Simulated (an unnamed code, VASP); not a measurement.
Two plane-wave programs on CdSe

```
CELL_PARAMETERS angstrom
0.00000 3.01066 3.08412
3.01066 0.00000 3.08412
3.01066 3.01066 0.00000
ATOMIC_POSITIONS crystal
Cd 0.00000 0.00000 0.00000
Se 0.25000 0.25000 0.25000
```

Change from the starting cell: strained cell.

Alike in both runs: task relaxation of the atoms; functional PBEsol; k mesh 8 × 8 × 8; occupations gaussian, width 0.02 eV; no spin polarisation.

|  | VASP | unnamed code |
| --- | --- | --- |
| version | VASP 6.6.1 | unnamed code |
| potentials or method | VASP PAW PBE potentials, release 64 (Cd, Se) | scalar-relativistic, plane waves, PAW |
| plane-wave cutoff (eV) | 450 | 600 |
| valence electrons in the cell | 18 | 36 |

```tsv
	VASP	unnamed code	unnamed code less VASP
gap on the k mesh at the Fermi level, each at its own relaxed structure (eV)	0.47	0.46	-0.003
```

VASP's potentials were made for PBE, not for PBEsol, and the unnamed code warns of the same on its side. VASP's potentials hold 18 valence electrons a cell and the unnamed code's 36, so a difference there can come from the potentials and not from the codes. The unnamed code's warnings: stress scf threshold loose.

Noted on VASP's run: the relaxation stopped at its first step, so nothing moved.

Run times:

- unnamed code: 3.8 s of wall time on 4 threads of an Arm Neoverse V2, started by `dft run input.yaml --threads 4 --pin off --max-ram 10240MiB --backend cpu --events-out ev --progress --plain --runs-dir out`.

Each run was timed once on a shared host, so it is rough. The unnamed code's time covers its whole relaxation. The unnamed code was a development build. These times show the scale of the cost.
